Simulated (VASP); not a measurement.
A run of VASP 6.6.1:

INCAR

```
SYSTEM = TaN
PREC     = Accurate       ! precision mode
ENCUT    = 520            ! plane-wave cutoff, eV
EDIFF    = 1E-6           ! SCF threshold, eV
ISMEAR   = 0              ! smearing method
SIGMA    = 0.15           ! smearing width, eV
LREAL    = .False.        ! projectors in reciprocal space
LASPH    = .True.         ! aspherical terms in the spheres
NELM     = 100            ! most SCF steps
ALGO     = Normal         ! electronic algorithm
ISIF     = 2              ! what is computed and relaxed
LWAVE    = .False.        ! write WAVECAR
LCHARG   = .False.        ! write CHGCAR
GGA      = PS             ! functional
NBANDS   = 15             ! bands
```

Contents of KPOINTS:

```
regular mesh
0
Gamma
  20 20 20
  0 0 0
```

Contents of POSCAR:

```
TaN
1.0
    0.0000000000      2.2442817761      2.2442817761
    2.2442817761      0.0000000000      2.2442817761
    2.2442817761      2.2442817761      0.0000000000
Ta N
1 1
Direct
    0.5000000000      0.5000000000      0.5000000000
    0.0000000000      0.0000000000      0.0000000000
```

Potentials or basis: VASP PAW PBE potentials, release 64 (Ta_pv, N).

Run with:

```console
$ cat potpaw_PBE.64/Ta_pv/POTCAR potpaw_PBE.64/N/POTCAR > POTCAR
$ mpirun -np 1 vasp_std > vasp.out
```

Hardware: 1 thread of Intel(R) Xeon(R) 6975P-C (Granite Rapids), on a shared host.

Question: How long does it take, and how much memory?

Answer: Run time: 24 s on 1 thread of Intel(R) Xeon(R) 6975P-C (Granite Rapids), on a shared host, peak memory 0.21 GiB. Counts: scf iterations 12, k points 256.
